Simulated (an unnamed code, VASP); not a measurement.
**One calculation of S, two programs**

File INCAR:

```
  ALGO = Normal
  EDIFF = 1E-7
  EDIFFG = -0.01
  ENCUT = 600
  GGA = PS
  IBRION = 2
  ISIF = 3
  ISMEAR = 0
  LASPH = True
  LCHARG = False
  LREAL = False
  LWAVE = False
  NELM = 60
  NSW = 100
  PREC = Accurate
  SIGMA = 0.1
```

File KPOINTS:

```
k-points
0
Gamma
  20 20 20
```

POSCAR

```
S
1.0
   -2.2832663057      2.2832663057      1.7123275567
    2.2832663057     -2.2832663057      1.7123275567
    2.2832663057      2.2832663057     -1.7123275567
S
2
Direct
    0.0000000000      0.0000000000      0.0000000000
    0.7500000000      0.2500000000      0.5000000000
```

Input for the unnamed code:

```yaml
crystal:
  lattice:
    - [-2.2832663057, 2.2832663057, 1.7123275567]
    - [2.2832663057, -2.2832663057, 1.7123275567]
    - [2.2832663057, 2.2832663057, -1.7123275567]
  atoms:
    - { symbol: S, position: [0.0, 0.0, 0.0] }
    - { symbol: S, position: [0.75, 0.25, 0.5] }
basis:
  ecutwfc: 420
kpoints:
  mp_grid: { grid: [20, 20, 20] }
hamiltonian:
  xc: pbesol
scf:
  occupations: { method: gaussian, width: 0.1 }
output:
  forces: true
  stress: true
  eigenvalues: true
relax:
  adjacent_minimum: "off"
  f_tol: 0.01
  max_steps: 80
  cell: { stress_tol: 0.05 }
```

Alike in both runs: task relaxation of cell and atoms; functional PBEsol; k mesh 20 × 20 × 20; occupations gaussian, width 0.1 eV; no spin polarisation.

```csv
,VASP,unnamed code
version,VASP 6.6.1,unnamed code
potentials or method,"VASP PAW PBE potentials, release 64 (S)","scalar-relativistic, plane waves, PAW"
plane-wave cutoff (eV),600,420
valence electrons in the cell,12,12
```

|  | VASP | unnamed code | unnamed code less VASP |
| --- | --- | --- | --- |
| gap on the k mesh at the Fermi level, each at its own relaxed structure (eV) | none | none | - |
| relaxed volume (Å³/atom) | 17.88 | 17.85 | -0.024 |
| relaxed length of the cell vector where the two differ most in proportion (Å) | 3.657 | 3.655 | -0.0018 |

VASP's potentials were made for PBE, not for PBEsol. A gap of «none» marks a metal or a gap that the smearing closes.
